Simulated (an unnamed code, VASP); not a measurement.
Two plane-wave programs on Ca

```
Ca
1.0
     1.95805   -3.37270    0.00000
     1.95805    3.37270    0.00000
     0.00000    0.00000    6.46543
Ca
2
Direct
  0.83559 0.16441 0.25000
  0.16441 0.83559 0.75000
```

Change from the starting cell: volume scaled by 0.98, PAW files.

Alike in both runs: task electric field gradients; functional PBEsol; k mesh 11 × 11 × 6; occupations fermi-dirac, width 0.05 eV; no spin polarisation.

```csv
,VASP,unnamed code
version,VASP 6.6.1,unnamed code
potentials or method,"VASP PAW PBE potentials, release 64 (Ca_sv)","PAW with the unnamed code's default frozen-core files, scalar-relativistic"
plane-wave cutoff (eV),520,420
valence electrons in the cell,20,20
```

The unnamed code gave:

- pressure (GPa): -0.8
- traceless stress, the component that is largest in VASP (GPa): 0.16
- rms of the force components (eV/Å): 0.009
- size of Vzz on the site where it differs most (V/Å²): 4.9

Question: What did VASP give for the same quantities?

Answer: Pressure (GPa): -0.8; traceless stress, the component that is largest in VASP (GPa): 0.16; rms of the force components (eV/Å): 0.009; size of Vzz on the site where it differs most (V/Å²): 5.0.

VASP's potentials were made for PBE, not for PBEsol. Atom by atom the forces differ by 0.000 eV/Å (rms over components). With one functional, cell and mesh, what is left measures potentials, basis and numerics.

Cost of the runs:

|  | VASP | unnamed code |
| --- | --- | --- |
| wall time | not given | 7.1 s |
| run on | 1 core | 1 thread |
| processor | Intel Xeon 6975P-C (Granite Rapids) | not recorded |
| launch command | `mpirun -np 1 vasp_std > vasp.out` | `dft run input.yaml --threads 1 --pin off --max-ram 2048MiB --backend cpu --events-out ev --progress --plain --runs-dir out` |

Each run was timed once on a shared host, so it is rough. A time includes anything else that the run computed. The unnamed code was a development build.
